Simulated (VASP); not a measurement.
# Ta2C (P3m1) in VASP: further runs

The runs below take Ta2C through single point, with PBEsol.

Program: VASP 6.6.1. These are calculated values, not measurements. Logs are shortened: lines on timing, memory, paths and dates and some standing lists are left out, and cuts for length are marked.

### 1 The cell of the first run

It takes space group P3m1 (No. 156, trigonal). The conventional cell has a = 3.095 Å, b = 3.095 Å, c = 4.921 Å, α = 90.00°, β = 90.00°, γ = 120.00°. Within 3.1 Å of Ta (site symmetry 3m) lie 3 C at 2.36 Å and 12 Ta at 3.02 to 3.10 Å. Ta (site symmetry 3m) has 3 C at 2.02 Å within 2.7 Å. C (site symmetry 3m) has 6 Ta at 2.02 to 2.36 Å within 2.7 Å.

### 2 Single point, PBEsol (atom 3 (C) moved by (+0.000, -0.300) A along x and z)

File INCAR:

```
SYSTEM = Ta2C
PREC = Accurate ; ENCUT = 600
EDIFF = 1E-6 ; ISMEAR = 0
SIGMA = 0.15 ; LREAL = .FALSE.
LASPH = .TRUE. ; NELM = 120
ALGO = Normal ; ISIF = 2
LWAVE = .FALSE. ; LCHARG = .FALSE.
GGA = PS ; NBANDS = 20
GGA_COMPAT = .FALSE.
```

File KPOINTS:

```
Automatic mesh
0
G
  18 18 10
  0 0 0
```

File POSCAR:

```
Ta2C
1.0
    3.0953007044      0.0000000000      0.0000000000
   -1.5476503522      2.6806090424      0.0000000000
    0.0000000000      0.0000000000      4.9210802796
Ta C
2 1
Direct
    0.3333333333      0.6666666667      0.2528761934
    0.6666666667      0.3333333333      0.7471238066
    0.0000000000      0.0000000000     -0.0609622243
```

Potentials or basis: VASP PAW PBE potentials, release 64 (Ta_pv, C).

Launch:

```
> cat potpaw_PBE.64/Ta_pv/POTCAR potpaw_PBE.64/C/POTCAR > POTCAR
> mpirun -np 1 vasp_std > vasp.out
```

OUTCAR:

```text
SYSTEM = Ta2C
   PREC = Accurate
   ENCUT = 600
   EDIFF = 1E-6
   ISMEAR = 0
   LREAL = .FALSE.
   LASPH = .TRUE.
   NELM = 120
   ISIF = 2
   GGA = PS

 ion  position               nearest neighbor table
   1  0.333  0.667  0.253-   3 2.36   3 2.36   3 2.36   2 3.02   2 3.02   2 3.02   2 3.06   2 3.06
                             2 3.06
   2  0.667  0.333  0.747-   3 2.02   3 2.02   3 2.02   1 3.02   1 3.02   1 3.02   1 3.06   1 3.06
                             1 3.06
   3  0.000  0.000  0.939-   2 2.02   2 2.02   2 2.02   1 2.36   1 2.36   1 2.36

  LATTYP: Found a hexagonal cell.
 ALAT       =     3.0953007044
 C/A-ratio  =     1.5898553160

  Lattice vectors:

 A1 = (   3.0953007044,   0.0000000000,   0.0000000000)
 A2 = (  -1.5476503522,   2.6806090424,   0.0000000000)
 A3 = (   0.0000000000,   0.0000000000,   4.9210802796)

Analysis of symmetry for initial positions (statically):
=====================================================================
 Subroutine PRICEL returns:
 Original cell was already a primitive cell.

 Routine SETGRP: Setting up the symmetry group for a
 hexagonal supercell.

 Subroutine GETGRP returns: Found  6 space group operations
 (whereof  6 operations were pure point group operations)
 out of a pool of 24 trial point group operations.

The static configuration has the point symmetry C_3v.

Analysis of symmetry for dynamics (positions and initial velocities):
=====================================================================
 Subroutine PRICEL returns:
 Original cell was already a primitive cell.

 Routine SETGRP: Setting up the symmetry group for a
 hexagonal supercell.

 Subroutine GETGRP returns: Found  6 space group operations
 (whereof  6 operations were pure point group operations)
 out of a pool of 24 trial point group operations.

The dynamic configuration has the point symmetry C_3v.

 Subroutine INISYM returns: Found  6 space group operations
 (whereof  6 operations are pure point group operations),
 and found     1 'primitive' translations

----------------------------------------------------------------------------------------

                                     Primitive cell

  volume of cell :      40.8316

  direct lattice vectors                    reciprocal lattice vectors
     3.095300704  0.000000000  0.000000000     0.323070388  0.186524776  0.000000000
    -1.547650352  2.680609042  0.000000000     0.000000000  0.373049551  0.000000000
     0.000000000  0.000000000  4.921080280     0.000000000  0.000000000  0.203207414

  length of vectors
     3.095300704  3.095300704  4.921080280     0.373049551  0.373049551  0.203207414

  position of ions in fractional coordinates (direct lattice)
     0.333333333  0.666666667  0.252876193
     0.666666667  0.333333333  0.747123807
     0.000000000  0.000000000  0.939037776

  ion indices of the primitive-cell ions
   primitive index   ion index
                 1           1
                 2           2
                 3           3

----------------------------------------------------------------------------------------

 KPOINTS: Automatic mesh

Automatic generation of k-mesh.
 Grid dimensions read from file:
 generate k-points for:   18   18   10

 Generating k-lattice:

  Cartesian coordinates                     Fractional coordinates (reciprocal lattice)
     0.017948355  0.010362488  0.000000000     0.055555556 -0.000000000  0.000000000
     0.000000000  0.020724975  0.000000000     0.000000000  0.055555556  0.000000000
     0.000000000  0.000000000  0.020320741     0.000000000  0.000000000  0.100000000

  Length of vectors
     0.020724975  0.020724975  0.020320741

  Shift w.r.t. Gamma in fractional coordinates (k-lattice)
     0.000000000  0.000000000  0.000000000

 Subroutine IBZKPT returns following result:
 ===========================================

 Found    330 irreducible k-points:

 Following reciprocal coordinates:
            Coordinates               Weight
  0.000000  0.000000  0.000000      1.000000
  0.055556  0.000000  0.000000      6.000000
  0.111111  0.000000  0.000000      6.000000
  0.166667  0.000000  0.000000      6.000000
  0.222222  0.000000  0.000000      6.000000
  0.277778  0.000000  0.000000      6.000000
[... 16 lines left out ...]
  0.333333  0.111111  0.000000     12.000000
  0.388889  0.111111  0.000000     12.000000
 [... further k-points ...]
   k-points           NKPTS =    330   k-points in BZ     NKDIM =    330   number of bands    NBANDS=     20
   number of dos      NEDOS =    301   number of ions     NIONS =      3
   total plane-waves  NPLWV =  31360
   dimension x,y,z NGX =    28 NGY =   28 NGZ =   40
   dimension x,y,z NGXF=    56 NGYF=   56 NGZF=   80
   ions per type =               2   1
   NGX,Y,Z   is equivalent  to a cutoff of  15.04, 15.04, 13.51 a.u.
   NGXF,Y,Z  is equivalent  to a cutoff of  30.08, 30.08, 27.03 a.u.
 SYSTEM =  Ta2C
   PREC   = accura    normal or accurate (medium, high low for compatibility)
   ISTART =      0    job   : 0-new  1-cont  2-samecut
   ICHARG =      2    charge: 1-file 2-atom 10-const
   ISPIN  =      1    spin polarized calculation?
   LNONCOLLINEAR =      F non collinear calculations
   LSORBIT =      F    spin-orbit coupling
   LASPH  =      T    aspherical Exc in radial PAW
   ENCUT  =  600.0 eV  44.10 Ry    6.64 a.u.   6.18  6.18  9.83*2*pi/ulx,y,z
   NELM   =    120;   NELMIN=  2; NELMDL= -5     # of ELM steps
   EDIFF  = 0.1E-05   stopping-criterion for ELM
   LREAL  =      F    real-space projection
   EDIFFG = 0.1E-04   stopping-criterion for IOM
   NSW    =      0    number of steps for IOM
   IBRION =     -1    ionic relax: 0-MD 1-quasi-New 2-CG
   NFREE  =      0    steps in history (QN), initial steepest desc. (CG)
   ISIF   =      2    stress and relaxation
   ISYM   =      2    0-nonsym 1-usesym 2-fastsym
   POTIM  = 0.5000    time-step for ionic-motion
   TEBEG  =    0.0;   TEEND  =   0.0 temperature during run
   PSTRESS=    0.0 pullay stress
   NELECT =      26.0000    total number of electrons
   NUPDOWN=      -1.0000    fix difference up-down
   EMIN   =  10.00;   EMAX   =-10.00  energy-range for DOS
   EFERMI =   0.00;   METHOD = LEGACY
   ISMEAR =     0;   SIGMA  =   0.15  broadening in eV -4-tet -1-fermi 0-gaus
   EFERMI_NEDOS =   21; number of points for ismear=-14 and -15
   IALGO  =     38    algorithm
   IMIX   =      4    mixing-type and parameters
     AMIX     =   0.40;   BMIX     =  1.00
     AMIX_MAG =   1.60;   BMIX_MAG =  1.00
  volume/ion in A,a.u.               =      13.61        91.85
  Fermi-wavevector in a.u.,A,eV,Ry     =   1.408425  2.661537 26.989342  1.983661
  Thomas-Fermi vector in A             =   2.530584
   LORBIT       =      0    0 simple, 1 ext, 2 COOP (PROOUT), +10 PAW based schemes
   GGA     = PS    functional components
   LHFCALC =     F    Hartree Fock is set to
   AEXX    =    0.0000 exact exchange contribution
   IVDW    =     0    specifies the selected vdW correction
   LEPSILON=     F    determine dielectric tensor
   LRPA    =     F    only Hartree local field effects (RPA)
 non-spin polarized calculation
 Gauss-broadening in eV      SIGMA  =   0.15
  energy-cutoff  :      600.00
  volume of cell :       40.83
 maximum number of plane-waves:      1387
 NGX is ok and might be reduce to    28
   NGX = 13   NGY = 13   NGZ = 19

 number of electron      26.0000001 magnetization

 Free energy of the ion-electron system (eV)
  ---------------------------------------------------
  ext. energy  EPLUGINS =         0.00000000
  ---------------------------------------------------
  free energy    TOTEN  =       -35.91254642 eV

  energy without entropy =      -35.90478551  energy(sigma->0) =      -35.90866596

 E-fermi :   6.4960     XC(G=0): -12.9258

 val. band max:        6.4830679473   @ k =   0.0000   0.1111   0.1000
 cond. band min:       6.4971581651   @ k =   0.0000   0.0556   0.3000
 fundamental gap:      0.0140902178
 Fermi energy:         6.4960149757

 k-point     1 :       0.0000    0.0000    0.0000
  band No.  band energies     occupation
      1     -28.2788      2.00000
      2     -27.5803      2.00000
      3     -27.5803      2.00000
      4     -27.4338      2.00000
      5     -27.4338      2.00000
      6     -27.3418      2.00000
[... 12 lines left out ...]
     19      10.5303      0.00000
     20      14.0314      0.00000

 k-point     2 :       0.0556    0.0000    0.0000
  band No.  band energies     occupation
      1     -28.2704      2.00000
      2     -27.5990      2.00000
      3     -27.5866      2.00000
      4     -27.4551      2.00000
      5     -27.4365      2.00000
      6     -27.3446      2.00000
[... 12 lines left out ...]
     19      10.7734      0.00000
     20      14.1424      0.00000

 k-point     3 :       0.1111    0.0000    0.0000
  band No.  band energies     occupation
      1     -28.2456      2.00000
      2     -27.6530      2.00000
      3     -27.6043      2.00000
      4     -27.5151      2.00000
      5     -27.4445      2.00000
      6     -27.3536      2.00000
[... 12 lines left out ...]
     19      11.3199      0.00000
     20      14.2866      0.00000

 k-point     4 :       0.1667    0.0000    0.0000
  band No.  band energies     occupation
      1     -28.2063      2.00000
      2     -27.7362      2.00000
      3     -27.6309      2.00000
      4     -27.6035      2.00000
      5     -27.4573      2.00000
      6     -27.3695      2.00000
[... 429 lines left out ...]
 k-point    23 :       0.3333    0.1111    0.0000
  band No.  band energies     occupation
      1     -28.1297      2.00000
      2     -27.9850      2.00000
      3     -27.9490      2.00000
      4     -27.7748      2.00000
      5     -27.5722      2.00000
      6     -27.4998      2.00000
[... 12 lines left out ...]
     19      12.4823      0.00000
     20      13.2847      0.00000

 k-point    24 :       0.3889    0.1111    0.0000
  band No.  band energies     occupation
      1     -28.1804      2.00000
      2     -28.0142      2.00000
      3     -27.9105      2.00000
      4     -27.8001      2.00000
      5     -27.5836      2.00000
      6     -27.5285      2.00000
[... 12 lines left out ...]
     19      12.3157      0.00000
     20      12.9985      0.00000

 [... further k-points ...]

------------------------ aborting loop because EDIFF is reached ----------------------------------------

  FORCE on cell =-STRESS in cart. coord.  units (eV):
  Direction    XX          YY          ZZ          XY          YZ          ZX
  --------------------------------------------------------------------------------------
  -------------------------------------------------------------------------------------
  Total        2.2903815      2.2903815      1.5460350      0.0000000      0.0000000      0.0000000
  in kB       89.8714249     89.8714249     60.6642926      0.0000000      0.0000000      0.0000000
  external PRESSURE =      80.1357141 kB  Pullay stress =       0.0000000 kB

 VOLUME and BASIS-vectors are now :
 -----------------------------------------------------------------------------
  energy-cutoff  :      600.00
  volume of cell :       40.83
      direct lattice vectors                 reciprocal lattice vectors
     3.095300704  0.000000000  0.000000000     0.323070388  0.186524776  0.000000000
    -1.547650352  2.680609042  0.000000000     0.000000000  0.373049551  0.000000000
     0.000000000  0.000000000  4.921080280     0.000000000  0.000000000  0.203207414

 POSITION                                       TOTAL-FORCE (eV/Angst)
 -----------------------------------------------------------------------------------
     -0.00000      1.78707      1.24442         0.000000      0.000000     -1.950309
      1.54765      0.89354      3.67666        -0.000000      0.000000     -3.250496
      0.00000      0.00000      4.62108         0.000000      0.000000      5.200806
 -----------------------------------------------------------------------------------
    total drift:                               -0.000000     -0.000000     -0.000498

  FREE ENERGIE OF THE ION-ELECTRON SYSTEM (eV)
  ---------------------------------------------------
  free  energy   TOTEN  =       -35.9125464170 eV

  energy  without entropy=      -35.9047855112  energy(sigma->0) =      -35.90866596
```

Wall time 4.2 min (1 thread of Oxide Virtual Turin-like, shared host); peak memory 0.38 GiB.

What came out:

| Quantity | Value |
| --- | --- |
| Free energy | -35.9125 eV |
| Pressure | 8.0 GPa |
| Largest force | 5.201 eV/Å |
| Band gap on the k mesh | zero (bands 13 and 14 overlap by 0.81 eV) |

Forces in eV/Å, atoms in the order of the input:
```
Ta   0.000  0.000 -1.950
Ta   0.000  0.000 -3.250
C    0.000  0.000  5.201
```

Caveat: the cell differs from its parent crystal (atom 3 (C) moved by (+0.000, -0.300) A along x and z); the cell stands under pressure; the PAW data sets were made with another functional, which shifts forces and pressure a little; spin-orbit coupling is left out, which moves the levels of the heavy elements.

### 3 Single point, PBEsol (atom 3 (C) moved by (+0.000, -0.150) A along x and z)

File INCAR:

```
PREC = Accurate
ENCUT = 600
EDIFF = 1E-6
ISMEAR = 0
SIGMA = 0.15
LREAL = False
LASPH = True
NELM = 120
ALGO = Normal
ISIF = 2
LWAVE = False
LCHARG = False
GGA = PS
NBANDS = 20
GGA_COMPAT = False
```

File KPOINTS:

```
Automatic mesh
0
Gamma
  18 18 10
```

POSCAR: that of step 2 with these lines changed.

```diff
@@ -10,2 +10,2 @@
     0.6666666667      0.3333333333      0.7471238066
-    0.0000000000      0.0000000000     -0.0609622243
+    0.0000000000      0.0000000000     -0.0304811122
```

Potentials or basis: VASP PAW PBE potentials, release 64 (Ta_pv, C).

Launch:

```
> cat potpaw_PBE.64/Ta_pv/POTCAR potpaw_PBE.64/C/POTCAR > POTCAR
> mpirun -np 1 vasp_std > vasp.out
```

Wall time 2.8 min (1 thread of Oxide Virtual Turin-like, shared host); peak memory 0.38 GiB.

Results (log left out):

```yaml
Free_energy: -36.5064 eV
Pressure: 2.4 GPa
Largest_force: 2.679 eV/Å
Band_gap_on_the_k_mesh: zero (bands 13 and 14 overlap by 0.81 eV)
```

Forces on the atoms (eV/Å):
```
Ta   0.000  0.000 -1.135
Ta   0.000  0.000 -1.545
C    0.000  0.000  2.679
```

Stress tensor (GPa, compression positive):
```
2.58 0.00 0.00
0.00 2.58 0.00
0.00 0.00 2.05
```

Levels at points of the mesh, in eV from the Fermi level:
```csv
k point,band 9,band 10,band 11,band 12,band 13,band 14,band 15,band 16,band 17,band 18
"(0.00, 0.00, 0.00)",-3.75,-3.75,-2.99,-0.17,0.54,0.54,1.13,1.13,2.48,2.48
"(0.50, 0.00, 0.00)",-4.37,-4.01,-3.68,-1.80,-0.24,3.31,3.47,4.79,4.94,5.23
"(0.00, 0.00, 0.50)",-3.98,-3.98,-2.08,-1.37,-0.27,-0.27,2.93,2.93,3.55,3.55
"(0.50, 0.00, 0.50)",-4.62,-3.58,-2.55,-1.19,-0.94,1.57,1.69,4.28,4.89,4.91
```

Caveat: the cell differs from its parent crystal (atom 3 (C) moved by (+0.000, -0.150) A along x and z); the PAW data sets were made with another functional, which shifts forces and pressure a little; spin-orbit coupling is left out, which moves the levels of the heavy elements.
